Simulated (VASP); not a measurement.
Ga4P3N:

```
CELL_PARAMETERS angstrom
5.21397 0.00000 0.00000
0.00000 5.21397 0.00000
0.00000 0.00000 5.21397
ATOMIC_POSITIONS crystal
N 0.00000 0.00000 0.00000
Ga 0.77226 0.77226 0.77226
Ga 0.22774 0.22774 0.77226
Ga 0.22774 0.77226 0.22774
Ga 0.77226 0.22774 0.22774
P 0.50000 0.50000 0.00000
P 0.50000 0.00000 0.50000
P 0.00000 0.50000 0.50000
```

Base run:

```yaml
Program: VASP 6.6.1
Functional: r2SCAN
Potentials_or_basis: VASP PAW PBE potentials, release 64 (N, Ga_d, P)
Cutoff: 520 eV
k_mesh: 6 × 6 × 6
Occupations: fermi-dirac, width 0.02 eV
Spin: no spin polarisation
```

Its results: band gap on the k mesh 0.12 eV (least direct gap 0.45 eV); pressure 0.1 GPa; largest force 0.023 eV/Å.

Task: The run is repeated on the same cell with these changes: functional from r2SCAN to PBE; further incar settings from ALGO = Normal; EDIFF = 1e-07; NBANDS = 46 to ALGO = Normal; EDIFF = 1e-06; NBANDS = 46. What comes out?

Result: Band gap on the k mesh zero (bands 36 and 37 overlap by 0.11 eV); pressure 3.1 GPa; largest force 0.022 eV/Å.

Caveats: semilocal functionals underestimate gaps, and a narrow one can read as zero; the PAW data sets were made with another functional, which shifts forces and pressure a little (at least some runs); the cell stands under pressure (at least some runs).

A k mesh can miss the band edges.

Wall times with 8 atoms in the input: PBE single point, 2.9 min; r2SCAN single point, 6.2 min. They ran on one MPI rank of Intel Xeon Platinum 8559C (Emerald Rapids). Launch command: `mpirun -np 1 vasp_std > vasp.out`. The times give a sense of scale, and aren't a controlled comparison. The hosts were shared with other jobs, which can slow a run.
